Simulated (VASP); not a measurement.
System: ZrS2, a slab with vacuum.

```
CELL_PARAMETERS angstrom
3.57778 0.00000 0.00000
-1.78889 3.09844 0.00000
0.00000 0.00000 30.93155
ATOMIC_POSITIONS crystal
Zr 0.33333 0.66667 0.29097
S 0.66667 0.33333 0.34150
S 0.66667 0.33333 0.24043
```

Base run:

| Property | Result |
| --- | --- |
| Program | VASP 6.6.1 |
| Functional | PBE |
| Potentials or basis | VASP PAW PBE potentials, release 64 (Zr_sv, S) |
| Cutoff | 400 eV |
| k mesh | 6 × 6 × 1 |
| Occupations | gaussian, width 0.01 eV |
| Spin | no spin polarisation |

Its results: band gap on the k mesh 1.07 eV (least direct gap 1.22 eV); largest force 0.121 eV/Å.

The run is repeated on the same cell with these changes: k mesh from 6 × 6 × 1 to 8 × 8 × 1. What comes out?

Band gap on the k mesh 0.97 eV (least direct gap 1.20 eV); largest force 0.124 eV/Å.

A k mesh can miss the band edges.

Timing: of two timed runs behind this (PBE single point; inputs of 3 atoms), the shorter took 78 s of wall time and the longer 1.8 min, on one MPI rank of Intel Xeon (Emerald Rapids) or Intel Xeon 8481C. The hosts were shared with other jobs, which can slow a run.
